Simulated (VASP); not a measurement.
Set up this calculation in VASP 6.6.1, as the native input.

| Item | Value |
| --- | --- |
| Task | electric field gradients |
| Functional | LDA |
| Potentials or basis | VASP PAW LDA potentials, release 64 (Ta_pv, N) |
| Cutoff | 520 eV |
| k mesh | 5 × 5 × 8 |
| Occupations | fermi-dirac, width 0.03 eV |
| Spin | no spin polarisation |
| Dipole correction | no |
| Further INCAR settings | ALGO = Normal; EDIFF = 1e-08; NBANDS = 33 |

The structure of TaN lies in POSCAR:

```
TaN
1.0
    5.1849992558      0.0777749888      0.0777749888
   -2.5251445118      4.4514535797      0.0284676217
    0.0436200000      0.0436200000      2.9080000000
Ta N
3 3
Direct
    0.0000000000      0.0000000000      0.0000000000
    0.3333333333      0.6666666667      0.5000000000
    0.6666666667      0.3333333333      0.5000000000
    0.5000000000      0.0000000000      0.0000000000
    0.5000000000      0.5000000000      0.0000000000
    0.0000000000      0.5000000000      0.0000000000
```

This cell differs from its parent crystal: equal xy, yz and zx shear strains of +3 %.

These files were run (other wordings do the same):

INCAR

```
SYSTEM = TaN
PREC = Accurate
ENCUT = 520
EDIFF = 1E-8
ISMEAR = -1
SIGMA = 0.03
LREAL = .False.
LASPH = .True.
NELM = 80
ALGO = Normal
ISIF = 2
LWAVE = .False.
LCHARG = .False.
GGA = CA
LEFG = .True.
NBANDS = 33
```

KPOINTS

```
Automatic mesh
0
Gamma
  5 5 8
  0 0 0
```

Potentials or basis: VASP PAW LDA potentials, release 64 (Ta_pv, N).

Run with:

```console
$ cat potpaw_LDA.64/Ta_pv/POTCAR potpaw_LDA.64/N/POTCAR > POTCAR
$ mpirun -np 1 vasp_std > vasp.out
```

It gave:

```json
{
  "Pressure": "-2.1 GPa",
  "Largest force": "0.324 eV/Å",
  "Band gap on the k mesh": "zero (bands 24 and 25 overlap by 1.79 eV)",
  "Largest electric field gradient by atom": "Ta -337.7, -392.1 (each value once); N +33.2, +34.0, +31.7 V/Å²"
}
```

Caveat: the cell differs from its parent crystal (equal xy, yz and zx shear strains of +3 %); without QUAD_EFG the Cq values of the log hold for a quadrupole moment of 1 mb, not for the nuclei; spin-orbit coupling is left out, which moves the levels of the heavy elements.

It took 98 s on 1 thread of Intel(R) Xeon(R) 6975P-C (Granite Rapids), with other jobs on the host, peak memory 0.29 GiB.
